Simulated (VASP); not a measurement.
# CoO (Fm-3m) in VASP: single point with LDA+U

Aim: the single point of CoO with LDA+U.

Everything below comes from runs of VASP 6.6.1. Logs are shortened: lines on timing, memory, paths and dates and some standing lists are left out, and cuts for length are marked.

**1. The cell of the first run**

It takes space group Fm-3m (No. 225, cubic). Conventional cell: a = 4.263 Å, b = 4.263 Å, c = 4.263 Å, α = 90.00°, β = 90.00°, γ = 90.00°. Co (site symmetry m-3m) has 6 O at 2.13 Å within 2.8 Å. O (site symmetry m-3m) has 6 Co at 2.13 Å within 2.8 Å.

**2. Single point, LDA+U, non-collinear spin, twin_end start, spin-orbit coupling**

The input, INCAR:

```
  PREC = Accurate
  ENCUT = 700
  EDIFF = 1E-6
  ISMEAR = 0
  SIGMA = 0.05
  LREAL = F
  LASPH = T
  NELM = 200
  ALGO = Normal
  ISIF = 2
  LWAVE = F
  LCHARG = T
  LNONCOLLINEAR = T
  MAGMOM = -1.13 1.62 -2.09 -0.24 0.35 -0.45
  LORBIT = 11
  LSORBIT = T
  GGA_COMPAT = F
  LORBMOM = T
  LMAXMIX = 4
  LDAU = T
  LDAUTYPE = 2
  LDAUL = 2 -1
  LDAUU = 4 0
  LDAUJ = 0 0
  LDAUPRINT = 1
  LVHAR = T
  NBANDS = 35
```

The input, KPOINTS:

```
Automatic mesh
0
Gamma
  8 8 8
```

The input, POSCAR:

```
CoO
1.0
    0.0000000000      2.1315016600      2.1315016600
    2.1315016600      0.0000000000      2.1315016600
    2.1315016600      2.1315016600      0.0000000000
Co O
1 1
Direct
    0.0000000000      0.0000000000      0.0000000000
    0.5000000000      0.5000000000      0.5000000000
```

Potentials or basis: VASP PAW LDA potentials, release 64 (Co_sv, O).

Run with:

```console
$ cat potpaw_LDA.64/Co_sv/POTCAR potpaw_LDA.64/O/POTCAR > POTCAR
$ mpirun -np 1 vasp_ncl > vasp.out
```

OUTCAR:

```text
PREC = Accurate
   ENCUT = 700
   EDIFF = 1E-6
   ISMEAR = 0
   LREAL = F
   LASPH = T
   NELM = 200
   ISIF = 2
   LNONCOLLINEAR = T
   LORBIT = 11
   LSORBIT = T

 ion  position               nearest neighbor table
   1  0.000  0.000  0.000-   2 2.13   2 2.13   2 2.13   2 2.13   2 2.13   2 2.13
   2  0.500  0.500  0.500-   1 2.13   1 2.13   1 2.13   1 2.13   1 2.13   1 2.13

  LATTYP: Found a face centered cubic cell.
 ALAT       =     4.2630033200

  Lattice vectors:

 A1 = (   0.0000000000,   2.1315016600,   2.1315016600)
 A2 = (   2.1315016600,   0.0000000000,   2.1315016600)
 A3 = (   2.1315016600,   2.1315016600,   0.0000000000)

Analysis of symmetry for initial positions (statically):
=====================================================================
 Subroutine PRICEL returns:
 Original cell was already a primitive cell.

 Routine SETGRP: Setting up the symmetry group for a
 face centered cubic supercell.

 Subroutine GETGRP returns: Found 48 space group operations
 (whereof 48 operations were pure point group operations)
 out of a pool of 48 trial point group operations.

The static configuration has the point symmetry O_h .

Analysis of symmetry for dynamics (positions and initial velocities):
=====================================================================
 Subroutine PRICEL returns:
 Original cell was already a primitive cell.

 Routine SETGRP: Setting up the symmetry group for a
 face centered cubic supercell.

 Subroutine GETGRP returns: Found 48 space group operations
 (whereof 48 operations were pure point group operations)
 out of a pool of 48 trial point group operations.

The dynamic configuration has the point symmetry O_h .

Analysis of structural, dynamic, and magnetic symmetry:
=====================================================================
 Subroutine PRICEL returns:
 Original cell was already a primitive cell.

 Routine SETGRP: Setting up the symmetry group for a
 face centered cubic supercell.

 Subroutine GETGRP returns: Found  2 space group operations
 (whereof  2 operations were pure point group operations)
 out of a pool of 48 trial point group operations.

The overall configuration has the point symmetry S_2 .

 Subroutine INISYM returns: Found  2 space group operations
 (whereof  2 operations are pure point group operations),
 and found     1 'primitive' translations

----------------------------------------------------------------------------------------

                                     Primitive cell

  volume of cell :      19.3681

[... 1134 lines left out ...]
    total drift:                                0.000000      0.000000      0.000000

  FREE ENERGIE OF THE ION-ELECTRON SYSTEM (eV)
  ---------------------------------------------------
  free  energy   TOTEN  =       -12.8146049540 eV

  energy  without entropy=      -12.8146049540  energy(sigma->0) =      -12.81460495

 orbital moment (x)

 # of ion     p       d       tot
 ----------------------------------------
  1         0.000  -0.522  -0.522
  2        -0.003   0.000  -0.003
 ----------------------------------------
           -0.003  -0.522  -0.525

 orbital moment (y)

 # of ion     p       d       tot
 ----------------------------------------
  1        -0.000   0.691   0.691
  2         0.004   0.000   0.004
 ----------------------------------------
            0.004   0.691   0.695

 orbital moment (z)

 # of ion     p       d       tot
 ----------------------------------------
  1         0.000  -0.755  -0.755
  2        -0.005   0.000  -0.005
 ----------------------------------------
           -0.004  -0.755  -0.760

 Spin-Orbit-Coupling matrix elements

 Ion:    1  E_soc:     -0.1340260
 l=   1
     0.0000000    -0.0123266    -0.0123289
    -0.0123266     0.0000000    -0.0123281
    -0.0123289    -0.0123281     0.0000000
 l=   2
     0.0000000    -0.0065462     0.0000000    -0.0041465    -0.0042758
    -0.0065462     0.0000000    -0.0023563    -0.0079741    -0.0008579
     0.0000000    -0.0023563     0.0000000    -0.0027325     0.0000000
    -0.0041465    -0.0079741    -0.0027325     0.0000000    -0.0011402
    -0.0042758    -0.0008579     0.0000000    -0.0011402     0.0000000
 l=   3
     0.0000000     0.0000000     0.0000000     0.0000000     0.0000000     0.0000000     0.0000000
     0.0000000     0.0000000     0.0000000     0.0000000     0.0000000     0.0000000     0.0000000
     0.0000000     0.0000000     0.0000000     0.0000000     0.0000000     0.0000000     0.0000000
     0.0000000     0.0000000     0.0000000     0.0000000     0.0000000     0.0000000     0.0000000
     0.0000000     0.0000000     0.0000000     0.0000000     0.0000000     0.0000000     0.0000000
     0.0000000     0.0000000     0.0000000     0.0000000     0.0000000     0.0000000     0.0000000
     0.0000000     0.0000000     0.0000000     0.0000000     0.0000000     0.0000000     0.0000000

 Ion:    2  E_soc:     -0.0002983
 l=   1
     0.0000000    -0.0000383    -0.0000595
    -0.0000383     0.0000000    -0.0000514
    -0.0000595    -0.0000514     0.0000000
 l=   2
     0.0000000     0.0000000     0.0000000     0.0000000     0.0000000
     0.0000000     0.0000000     0.0000000     0.0000000     0.0000000
     0.0000000     0.0000000     0.0000000     0.0000000     0.0000000
     0.0000000     0.0000000     0.0000000     0.0000000     0.0000000
     0.0000000     0.0000000     0.0000000     0.0000000     0.0000000
 l=   3
     0.0000000     0.0000000     0.0000000     0.0000000     0.0000000     0.0000000     0.0000000
     0.0000000     0.0000000     0.0000000     0.0000000     0.0000000     0.0000000     0.0000000
     0.0000000     0.0000000     0.0000000     0.0000000     0.0000000     0.0000000     0.0000000
     0.0000000     0.0000000     0.0000000     0.0000000     0.0000000     0.0000000     0.0000000
     0.0000000     0.0000000     0.0000000     0.0000000     0.0000000     0.0000000     0.0000000
     0.0000000     0.0000000     0.0000000     0.0000000     0.0000000     0.0000000     0.0000000
     0.0000000     0.0000000     0.0000000     0.0000000     0.0000000     0.0000000     0.0000000

 total charge

# of ion       s       p       d       tot
------------------------------------------
    1        2.150   6.067   6.697  14.914
    2        1.534   3.443   0.000   4.976
--------------------------------------------------
tot          3.684   9.510   6.697  19.891

 magnetization (x)

# of ion       s       p       d       tot
------------------------------------------
    1       -0.005  -0.004  -1.145  -1.154
    2       -0.011  -0.088   0.000  -0.099
--------------------------------------------------
tot         -0.016  -0.093  -1.145  -1.253

 magnetization (y)

# of ion       s       p       d       tot
------------------------------------------
    1        0.007   0.006   1.543   1.556
    2        0.015   0.119   0.000   0.134
--------------------------------------------------
tot          0.022   0.125   1.543   1.690

 magnetization (z)

# of ion       s       p       d       tot
------------------------------------------
    1       -0.008  -0.007  -1.799  -1.814
    2       -0.017  -0.139   0.000  -0.156
--------------------------------------------------
tot         -0.025  -0.146  -1.799  -1.971
```

OSZICAR:

```text
N       E                     dE             d eps       ncg     rms          rms(c)
DAV:   1     0.400418300601E+03    0.40042E+03   -0.14602E+04 26633   0.445E+03
DAV:   2     0.199699309154E+02   -0.38045E+03   -0.35842E+03 27924   0.113E+03
DAV:   3    -0.129592587605E+02   -0.32929E+02   -0.31584E+02 28112   0.299E+02
DAV:   4    -0.136275126609E+02   -0.66825E+00   -0.66200E+00 27310   0.387E+01
[... 35 lines left out ...]
DAV:  40    -0.128144799167E+02   -0.74079E-04   -0.42866E-03 33362   0.240E+00    0.652E-02
DAV:  41    -0.128145253741E+02   -0.45457E-04   -0.11433E-02 36176   0.360E+00    0.305E-02
DAV:  42    -0.128146026412E+02   -0.77267E-04   -0.68439E-04 19076   0.312E-01    0.243E-02
DAV:  43    -0.128146040457E+02   -0.14044E-05   -0.93134E-06 26385   0.744E-02    0.241E-02
DAV:  44    -0.128146049540E+02   -0.90835E-06   -0.52574E-06 10999   0.920E-02
   1 F= -.12814605E+02 E0= -.12814605E+02  d E =-.125362E-43  mag=    -1.3044     1.7577    -2.0485
```

It took 19 min on 1 thread of AMD EPYC 9R45 (Zen 5), shared host; peak memory 0.47 GiB.

Results:

```yaml
Free_energy: -12.8146 eV
Pressure: -11.7 GPa
Net_moment: 3.00 μB per cell
Valence_electrons_inside_the_program's_atomic_spheres: Co 14.91; O 4.98
```

Stress tensor (GPa, compression positive):
```
-11.51   0.14  -0.05
  0.14 -11.77   0.00
 -0.05   0.00 -11.90
```

Moments on the atoms (μB; x, y, z):
```
Co  -1.15  1.56 -1.81
O   -0.10  0.13 -0.16
```

Caveat: the cell stands under tension; a cell with one magnetic atom can't hold antiferromagnetic order, which such compounds often take. The state reached can hang on the start; a lower one may exist.
